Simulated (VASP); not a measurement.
# TiHg3Sb2 (P6/mmm) in VASP: notebook

Runs on TiHg3Sb2. Level: PBE. Tasks: single point, relaxation of cell and atoms.

Program: VASP 6.6.1. These are calculated values, not measurements. Logs are shortened: lines on timing, memory, paths and dates and some standing lists are left out, and cuts for length are marked.

### 1 The cell of the first run

Symmetry: P6/mmm, No. 191, hexagonal system. Conventional cell: a = 6.812 Å, b = 6.812 Å, c = 3.731 Å, α = 90.00°, β = 90.00°, γ = 120.00°. Ti (site symmetry 6/mmm) has 2 Ti at 3.73 Å and 12 Hg at 3.88 Å and 6 Sb at 3.93 Å within 4.9 Å. Within 3.9 Å of Hg (site symmetry mmm) lie 4 Sb at 2.71 Å and 6 Hg at 3.41 to 3.73 Å and 4 Ti at 3.88 Å. Within 4.0 Å of Sb (site symmetry -6m2) lie 6 Hg at 2.71 Å and 5 Sb at 3.73 to 3.93 Å and 3 Ti at 3.93 Å.

The cell was generated, and may not be a known phase.

### 2 Single point, PBE

INCAR reads:

```
SYSTEM = TiHg3Sb2
ALGO = Normal
EDIFF = 1E-6
ENCUT = 520
GGA = PE
ISIF = 2
ISMEAR = 0
LASPH = .TRUE.
LCHARG = .FALSE.
LREAL = .FALSE.
LWAVE = .FALSE.
NBANDS = 38
NELM = 100
PREC = Accurate
SIGMA = 0.1
```

KPOINTS reads:

```
k-points
0
G
  3 3 6
  0 0 0
```

POSCAR reads:

```
TiHg3Sb2
1.0
    6.8117373900      0.0000000000      0.0000000000
   -3.4058686900      5.8991376200      0.0000000000
    0.0000000000      0.0000000000      3.7312702100
Ti Hg Sb
1 3 2
Direct
    0.0000000000      0.0000000000      0.0000000000
    0.5000000000      0.0000000000      0.5000000000
    0.5000000000      0.5000000000      0.5000000000
    0.0000000000      0.5000000000      0.5000000000
    0.3333333300      0.6666666700      0.0000000000
    0.6666666700      0.3333333300      0.0000000000
```

Potentials or basis: VASP PAW PBE potentials, release 64 (Ti_sv, Hg, Sb).

Run with:

```sh
$ cat potpaw_PBE.64/Ti_sv/POTCAR potpaw_PBE.64/Hg/POTCAR potpaw_PBE.64/Sb/POTCAR > POTCAR
$ mpirun -np 1 vasp_std > vasp.out
```

OUTCAR:

```text
SYSTEM = TiHg3Sb2
   EDIFF = 1E-6
   ENCUT = 520
   GGA = PE
   ISIF = 2
   ISMEAR = 0
   LASPH = .TRUE.
   LREAL = .FALSE.
   NELM = 100
   PREC = Accurate

 ion  position               nearest neighbor table
   1  0.000  0.000  0.000-
   2  0.500  0.000  0.500-   5 2.71   6 2.71   5 2.71   6 2.71   3 3.41   3 3.41   4 3.41   4 3.41

   3  0.500  0.500  0.500-   5 2.71   6 2.71   5 2.71   6 2.71   2 3.41   2 3.41   4 3.41   4 3.41

   4  0.000  0.500  0.500-   5 2.71   6 2.71   5 2.71   6 2.71   2 3.41   2 3.41   3 3.41   3 3.41

   5  0.333  0.667  0.000-   2 2.71   2 2.71   4 2.71   4 2.71   3 2.71   3 2.71
   6  0.667  0.333  0.000-   2 2.71   2 2.71   4 2.71   4 2.71   3 2.71   3 2.71

  LATTYP: Found a hexagonal cell.
 ALAT       =     6.8117373900
 C/A-ratio  =     0.5477707076

  Lattice vectors:

 A1 = (   6.8117373900,   0.0000000000,   0.0000000000)
 A2 = (  -3.4058686900,   5.8991376200,   0.0000000000)
 A3 = (   0.0000000000,   0.0000000000,   3.7312702100)

Analysis of symmetry for initial positions (statically):
=====================================================================
 Subroutine PRICEL returns:
 Original cell was already a primitive cell.

 Routine SETGRP: Setting up the symmetry group for a
 hexagonal supercell.

 Subroutine GETGRP returns: Found 24 space group operations
 (whereof 24 operations were pure point group operations)
 out of a pool of 24 trial point group operations.

The static configuration has the point symmetry D_6h.

Analysis of symmetry for dynamics (positions and initial velocities):
=====================================================================
 Subroutine PRICEL returns:
 Original cell was already a primitive cell.

 Routine SETGRP: Setting up the symmetry group for a
 hexagonal supercell.

 Subroutine GETGRP returns: Found 24 space group operations
 (whereof 24 operations were pure point group operations)
 out of a pool of 24 trial point group operations.

The dynamic configuration has the point symmetry D_6h.

 Subroutine INISYM returns: Found 24 space group operations
 (whereof 24 operations are pure point group operations),
 and found     1 'primitive' translations

----------------------------------------------------------------------------------------

                                     Primitive cell

[... 85 lines left out ...]
   EDIFF  = 0.1E-05   stopping-criterion for ELM
   LREAL  =      F    real-space projection
   EDIFFG = 0.1E-04   stopping-criterion for IOM
   NSW    =      0    number of steps for IOM
   IBRION =     -1    ionic relax: 0-MD 1-quasi-New 2-CG
   NFREE  =      0    steps in history (QN), initial steepest desc. (CG)
   ISIF   =      2    stress and relaxation
   ISYM   =      2    0-nonsym 1-usesym 2-fastsym
   POTIM  = 0.5000    time-step for ionic-motion
   TEBEG  =    0.0;   TEEND  =   0.0 temperature during run
   PSTRESS=    0.0 pullay stress
   NELECT =      58.0000    total number of electrons
   NUPDOWN=      -1.0000    fix difference up-down
   EMIN   =  10.00;   EMAX   =-10.00  energy-range for DOS
   EFERMI =   0.00;   METHOD = LEGACY
   ISMEAR =     0;   SIGMA  =   0.10  broadening in eV -4-tet -1-fermi 0-gaus
   EFERMI_NEDOS =   21; number of points for ismear=-14 and -15
   IALGO  =     38    algorithm
   IMIX   =      4    mixing-type and parameters
     AMIX     =   0.40;   BMIX     =  1.00
     AMIX_MAG =   1.60;   BMIX_MAG =  1.00
  volume/ion in A,a.u.               =      24.99       168.64
  Fermi-wavevector in a.u.,A,eV,Ry     =   1.192843  2.254146 19.359367  1.422873
  Thomas-Fermi vector in A             =   2.328871
   LORBIT       =      0    0 simple, 1 ext, 2 COOP (PROOUT), +10 PAW based schemes
   GGA     = PE    functional components
   LHFCALC =     F    Hartree Fock is set to
   AEXX    =    0.0000 exact exchange contribution
   IVDW    =     0    specifies the selected vdW correction
   LEPSILON=     F    determine dielectric tensor
   LRPA    =     F    only Hartree local field effects (RPA)
 non-spin polarized calculation
 Gauss-broadening in eV      SIGMA  =   0.10
  energy-cutoff  :      520.00
  volume of cell :      149.94
 maximum number of plane-waves:      4062
 NGX is ok and might be reduce to    50

 number of electron      58.0000006 magnetization

 Free energy of the ion-electron system (eV)
  ---------------------------------------------------
  ext. energy  EPLUGINS =         0.00000000
  ---------------------------------------------------
  free energy    TOTEN  =       -10.15950524 eV

  energy without entropy =      -10.11219955  energy(sigma->0) =      -10.13585240

 E-fermi :   5.7618     XC(G=0): -10.2651

 val. band max:        5.7096314385   @ k =   0.0000   0.0000   0.3333
 cond. band min:       5.7632853429   @ k =   0.0000   0.0000   0.0000
 fundamental gap:      0.0536539044
 Fermi energy:         5.7617707986

 k-point     1 :       0.0000    0.0000    0.0000
  band No.  band energies     occupation
      1     -52.2223      2.00000
      2     -28.5179      2.00000
      3     -28.5179      2.00000
      4     -28.3805      2.00000
      5      -7.3867      2.00000
      6      -4.8554      2.00000
[... 481 lines left out ...]
     37       7.8350      0.00000
     38      10.3679      0.00000

------------------------ aborting loop because EDIFF is reached ----------------------------------------

  FORCE on cell =-STRESS in cart. coord.  units (eV):
  Direction    XX          YY          ZZ          XY          YZ          ZX
  --------------------------------------------------------------------------------------
  -------------------------------------------------------------------------------------
  Total       11.0081386     11.0081386     23.1666713      0.0000000     -0.0000000      0.0000000
  in kB      117.6308805    117.6308803    247.5546533      0.0000001     -0.0000000      0.0000000
  external PRESSURE =     160.9388047 kB  Pullay stress =       0.0000000 kB

 VOLUME and BASIS-vectors are now :
 -----------------------------------------------------------------------------
  energy-cutoff  :      520.00
  volume of cell :      149.94
      direct lattice vectors                 reciprocal lattice vectors
     6.811737390  0.000000000  0.000000000     0.146805425  0.084758151  0.000000000
    -3.405868690  5.899137620  0.000000000     0.000000000  0.169516303  0.000000000
     0.000000000  0.000000000  3.731270210     0.000000000  0.000000000  0.268005249

 POSITION                                       TOTAL-FORCE (eV/Angst)
 -----------------------------------------------------------------------------------
      0.00000      0.00000      0.00000        -0.000000     -0.000000      0.000000
      3.40587      0.00000      1.86564        -0.000000     -0.000000      0.000000
      1.70293      2.94957      1.86564        -0.000000     -0.000000      0.000000
     -1.70293      2.94957      1.86564        -0.000000     -0.000000      0.000000
     -0.00000      3.93276      0.00000         0.000000     -0.000000      0.000000
      3.40587      1.96638      0.00000         0.000000      0.000000     -0.000000
 -----------------------------------------------------------------------------------
    total drift:                                0.000000      0.000000      0.000000

  FREE ENERGIE OF THE ION-ELECTRON SYSTEM (eV)
  ---------------------------------------------------
  free  energy   TOTEN  =       -10.1595052374 eV

  energy  without entropy=      -10.1121995542  energy(sigma->0) =      -10.13585240
```

Wall time 2.1 min (1 thread of Intel Xeon Platinum 8375C at 2.90GHz (Ice Lake), shared host); peak memory 0.3 GiB.

What came out:

```yaml
Free_energy: -10.1595 eV
Pressure: 16.1 GPa
Band_gap_on_the_k_mesh: zero (bands 29 and 30 overlap by 0.42 eV)
```

Stress tensor (GPa, compression positive):
```
11.76  0.00  0.00
 0.00 11.76  0.00
 0.00  0.00 24.76
```

Caveat: the stress differs along the axes, from 12 to 25 GPa; spin-orbit coupling is left out, which moves the levels of the heavy elements.

### 3 Single point, PBE

This run uses another cell than the first one, of 25.99 Å³/atom.

INCAR reads:

```
SYSTEM = TiHg3Sb2
PREC = Accurate ; ENCUT = 520
EDIFF = 1E-7 ; ISMEAR = 0
SIGMA = 0.1 ; LREAL = .False.
LASPH = .True. ; NELM = 60
ALGO = Normal ; ISIF = 2
LWAVE = .False. ; LCHARG = .True.
GGA = PE ; LELF = .True.
LVHAR = .True. ; NBANDS = 38
```

KPOINTS reads:

```
regular mesh
0
Gamma
  3 3 6
  0 0 0
```

POSCAR reads:

```
TiHg3Sb2
1.0
    5.7353386354     -0.0000000024      0.0000000000
   -2.8676693156      4.9669489588      0.0000000000
    0.0000000000      0.0000000000      5.4738506661
Ti Hg Sb
1 3 2
Direct
    0.0000000000      0.0000000000      0.0000000000
    0.5000000000      0.0000000000      0.5000000000
    0.5000000000      0.5000000000      0.5000000000
    0.0000000000      0.5000000000      0.5000000000
    0.3333333333      0.6666666667      0.0000000000
    0.6666666667      0.3333333333      0.0000000000
```

Potentials or basis: VASP PAW PBE potentials, release 64 (Ti_sv, Hg, Sb).

Run with:

```sh
$ cat potpaw_PBE.64/Ti_sv/POTCAR potpaw_PBE.64/Hg/POTCAR potpaw_PBE.64/Sb/POTCAR > POTCAR
$ mpirun -np 1 vasp_std > vasp.out
```

Run time: 2 min. Hardware: 1 thread of Intel Xeon Platinum 8375C at 2.90GHz (Ice Lake), shared host; peak memory 0.33 GiB.

The run converged. Its results:

```
Free energy            : -13.8326 eV
Pressure               : 0.3 GPa
Band gap on the k mesh : zero (bands 29 and 30 overlap by 0.51 eV)
```

Stress tensor (GPa, compression positive):
```
0.23 0.00 0.00
0.00 0.23 0.00
0.00 0.00 0.38
```

Levels at points of the mesh, in eV from the Fermi level:
```csv
k point,band 26,band 27,band 28,band 29,band 30,band 31,band 32,band 33
"(0.00, 0.00, 0.00)",-1.25,-1.25,0.19,0.36,0.36,0.39,0.85,0.85
"(0.00, 0.00, 0.50)",-0.40,-0.40,-0.27,-0.27,-0.05,-0.05,0.15,1.49
```

Caveat: the k points lie up to 0.42 Å⁻¹ apart, too coarse for converged energies and pressures of a metal; spin-orbit coupling is left out, which moves the levels of the heavy elements.

### 4 Single point, PBE

This run uses another cell than the first one, of 26.23 Å³/atom.

INCAR reads:

```
SYSTEM = TiHg3Sb2
ALGO = Fast
EDIFF = 1E-6
ENCUT = 520
GGA = PE
ISIF = 2
ISMEAR = 0
LASPH = .TRUE.
LCHARG = .FALSE.
LREAL = .FALSE.
LWAVE = .FALSE.
NBANDS = 38
NELM = 60
PREC = Accurate
SIGMA = 0.1
```

KPOINTS reads:

```
k-points
0
G
  6 6 4
  0 0 0
```

Edit POSCAR of step 3 so:

```diff
@@ -2,5 +2,5 @@
 1.0
-    5.7353386354     -0.0000000024      0.0000000000
-   -2.8676693156      4.9669489588      0.0000000000
-    0.0000000000      0.0000000000      5.4738506661
+    5.5575555433      0.0000000000      0.0000000000
+   -2.7787777716      4.8129842834      0.0000000000
+    0.0000000000      0.0000000000      5.8826045403
 Ti Hg Sb
```

Run with:

```sh
$ cat potpaw_PBE.64/Ti_sv/POTCAR potpaw_PBE.64/Hg/POTCAR potpaw_PBE.64/Sb/POTCAR > POTCAR
$ mpirun -np 1 vasp_std > vasp.out
```

Run time: 6 min. Hardware: 1 thread of Intel Xeon Platinum 8375C at 2.90GHz (Ice Lake), shared host; peak memory 0.35 GiB.

The run converged. Its results:

| Quantity | Value |
| --- | --- |
| Free energy | -14.1386 eV |
| Pressure | 0.4 GPa |
| Band gap on the k mesh | zero (bands 29 and 30 overlap by 0.56 eV) |

Stress tensor (GPa, compression positive):
```
0.49 0.00 0.00
0.00 0.49 0.00
0.00 0.00 0.37
```

Levels at points of the mesh, in eV from the Fermi level:
```csv
k point,band 27,band 28,band 29,band 30,band 31,band 32
"(0.00, 0.00, 0.00)",-1.06,-0.28,0.23,0.23,0.37,0.93
"(0.50, 0.00, 0.00)",-1.38,-0.47,-0.25,0.05,0.07,0.76
"(0.00, 0.00, 0.50)",-0.37,-0.23,-0.23,-0.18,0.23,0.23
"(0.50, 0.00, 0.50)",-0.75,-0.39,0.19,0.23,0.64,0.80
```

Caveat: spin-orbit coupling is left out, which moves the levels of the heavy elements.

### 5 Relaxation of cell and atoms, PBE

This run uses another cell than the first one, of 25.99 Å³/atom.

INCAR reads:

```
SYSTEM = TiHg3Sb2
PREC     = Accurate       ! precision mode
ENCUT    = 600            ! plane-wave cutoff, eV
EDIFF    = 1E-6           ! SCF threshold, eV
ISMEAR   = 0              ! smearing method
SIGMA    = 0.1            ! smearing width, eV
LREAL    = .FALSE.        ! projectors in reciprocal space
LASPH    = .TRUE.         ! aspherical terms in the spheres
NELM     = 100            ! most SCF steps
ALGO     = Fast           ! electronic algorithm
ISIF     = 3              ! what is computed and relaxed
LWAVE    = .FALSE.        ! write WAVECAR
LCHARG   = .FALSE.        ! write CHGCAR
GGA      = PE             ! functional
IBRION   = 2              ! ionic algorithm
NSW      = 90             ! ionic steps
EDIFFG   = -0.04          ! ionic threshold
```

KPOINTS reads:

```
Automatic mesh
0
G
  6 6 4
  0 0 0
```

Edit POSCAR of step 4 so:

```diff
@@ -2,5 +2,5 @@
 1.0
-    5.5575555433      0.0000000000      0.0000000000
-   -2.7787777716      4.8129842834      0.0000000000
-    0.0000000000      0.0000000000      5.8826045403
+    5.7353386354      0.0000000000      0.0000000000
+   -2.8676693177      4.9669489575      0.0000000000
+    0.0000000000      0.0000000000      5.4738506661
 Ti Hg Sb
```

Run with:

```sh
$ cat potpaw_PBE.64/Ti_sv/POTCAR potpaw_PBE.64/Hg/POTCAR potpaw_PBE.64/Sb/POTCAR > POTCAR
$ mpirun -np 1 vasp_std > vasp.out
```

Wall time 54 min (1 thread of Intel Xeon Platinum 8375C at 2.90GHz (Ice Lake), shared host); peak memory 0.46 GiB.

The run converged. Its results:

- Free energy: -14.1397 eV
- Relaxed volume: 26.45 Å³/atom
- Relaxed cell: a = 5.576 Å, b = 5.576 Å, c = 5.893 Å, α = 90.00°, β = 90.00°, γ = 120.00°
- Space group after relaxing (to 0.1 Å): P6/mmm (No. 191)
- Energy gained by relaxing: 36.0 meV/atom
- Ionic steps: 7
- Pressure after relaxing: 0.0 GPa
- Band gap on the k mesh: zero (bands 29 and 30 overlap by 0.55 eV)

Stress tensor (GPa, compression positive):
```
-0.10  0.00  0.00
 0.00 -0.10  0.00
 0.00  0.00  0.10
```

Step by step:
```csv
step,energy change (eV),largest force (eV/Å),pressure (GPa),volume (Å³)
1,0.0000,0.0000,0.18,155.93
2,-0.1627,0.0000,0.16,156.46
3,-0.2107,0.0000,0.56,156.68
4,-0.2121,0.0000,0.71,156.71
5,-0.2122,0.0000,0.68,156.71
6,-0.2152,0.0000,-0.35,159.74
7,-0.2163,0.0000,-0.03,158.68
```

Final structure:
```cif
data_structure
_symmetry_space_group_name_H-M 'P 1'
_symmetry_Int_Tables_number 1
_cell_length_a 5.5759
_cell_length_b 5.5759
_cell_length_c 5.8934
_cell_angle_alpha 90.000
_cell_angle_beta 90.000
_cell_angle_gamma 120.000
_cell_volume 158.68
loop_
_atom_site_label
_atom_site_type_symbol
_atom_site_fract_x
_atom_site_fract_y
_atom_site_fract_z
_atom_site_occupancy
Ti1 Ti 0.00000 0.00000 0.00000 1
Hg1 Hg 0.50000 0.00000 0.50000 1
Hg2 Hg 0.50000 0.50000 0.50000 1
Hg3 Hg 0.00000 0.50000 0.50000 1
Sb1 Sb 0.33333 0.66667 0.00000 1
Sb2 Sb 0.66667 0.33333 0.00000 1
```

Levels at points of the mesh, in eV from the Fermi level:
```tsv
k point	band 26	band 27	band 28	band 29	band 30	band 31	band 32	band 33
(0.00, 0.00, 0.00)	-1.05	-1.05	-0.27	0.23	0.23	0.36	0.90	0.90
(0.50, 0.00, 0.00)	-2.87	-1.37	-0.46	-0.25	0.05	0.05	0.75	0.75
(0.00, 0.00, 0.50)	-0.36	-0.36	-0.23	-0.23	-0.18	0.20	0.20	0.84
(0.50, 0.00, 0.50)	-1.48	-0.73	-0.39	0.19	0.23	0.62	0.78	1.20
```

Caveat: spin-orbit coupling is left out, which moves the levels of the heavy elements.

[end of part 1 of 2]

The gap in the log of VASP goes by the Fermi energy; the results here count the filled bands.